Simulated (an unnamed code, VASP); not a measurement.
One calculation of TaCl3F, two programs

The input INCAR:

```
SYSTEM = TaCl3F
PREC = Accurate ; ENCUT = 700
EDIFF = 1E-7 ; ISMEAR = 0
SIGMA = 0.15 ; LREAL = .FALSE.
LASPH = .TRUE. ; NELM = 120
ALGO = Normal ; ISIF = 3
LWAVE = .FALSE. ; LCHARG = .FALSE.
GGA = PE ; IBRION = 2
NSW = 36 ; EDIFFG = -0.08
GGA_COMPAT = .FALSE. ; NELMIN = 4
```

File KPOINTS:

```
Automatic mesh
0
G
  3 3 3
  0 0 0
```

The input POSCAR:

```
TaCl3F
1.0
    4.9363725700      0.0000000000      0.0000000000
    0.0000000000      4.9363725700      0.0000000000
    0.0000000000      0.0000000000      4.9363725700
Ta Cl F
1 3 1
Direct
    0.5000000000      0.5000000000      0.5000000000
    0.5000000000      0.0000000000      0.0000000000
    0.0000000000      0.5000000000      0.0000000000
    0.0000000000      0.0000000000      0.5000000000
    0.0000000000      0.0000000000      0.0000000000
```

Input for the unnamed code:

```yaml
crystal:
  lattice:
    - [4.93637257, 0.0, 0.0]
    - [0.0, 4.93637257, 0.0]
    - [0.0, 0.0, 4.93637257]
  atoms:
    - { symbol: Ta, position: [0.5, 0.5, 0.5] }
    - { symbol: Cl, position: [0.5, 0.0, 0.0] }
    - { symbol: Cl, position: [0.0, 0.5, 0.0] }
    - { symbol: Cl, position: [0.0, 0.0, 0.5] }
    - { symbol: F, position: [0.0, 0.0, 0.0] }
basis:
  ecutwfc: 420
kpoints:
  mp_grid: { grid: [3, 3, 3] }
hamiltonian:
  xc: pbe
scf:
  occupations: { method: gaussian, width: 0.15 }
  lower_state_search: "off"
output:
  forces: true
  stress: true
  eigenvalues: true
relax:
  adjacent_minimum: "off"
  f_tol: 0.08
  max_steps: 16
  cell: { stress_tol: 0.8 }
```

Change from the starting cell: species swapped into the MgNi3B type (Pm-3m, No. 221).

Alike in both runs: task relaxation of cell and atoms; functional PBE; k mesh 3 × 3 × 3; occupations gaussian, width 0.15 eV; no spin polarisation.

|  | VASP | unnamed code |
| --- | --- | --- |
| version | VASP 6.6.1 | unnamed code |
| potentials or method | VASP PAW PBE potentials, release 64 (Ta_sv_GW, Cl, F), cutoff 700 eV | scalar-relativistic, plane waves, PAW |
| valence electrons in the cell | 41 | 41 |

The unnamed code gave:

```
gap on the k mesh at the Fermi level, each at its own relaxed structure (eV)  : none
relaxed volume (Å³/atom)                                                      : 18.67
relaxed length of the cell vector where the two differ most in proportion (Å) : 4.536
```

Problem. Estimate VASP's values.

Solution. gap on the k mesh at the Fermi level, each at its own relaxed structure (eV): none; relaxed volume (Å³/atom): 18.52; relaxed length of the cell vector where the two differ most in proportion (Å): 4.524.

A gap of «none» marks a metal or a gap that the smearing closes.

The k mesh is coarse, so the values compare programs but aren't converged. Spin-orbit coupling is off throughout. Noted on VASP's run: the volume moved by over 15 %.

Cost of the runs:

- unnamed code: 7.9 s of wall time on 1 thread of an Arm Neoverse V1, started by `dft run input.yaml --threads 1 --pin off --max-ram 2560MiB --backend cpu --events-out ev --progress --plain --runs-dir out`.

Each run was timed once on a host shared with other jobs, which can slow it. The unnamed code's time covers its whole relaxation, of 5 steps. The unnamed code was a development build.
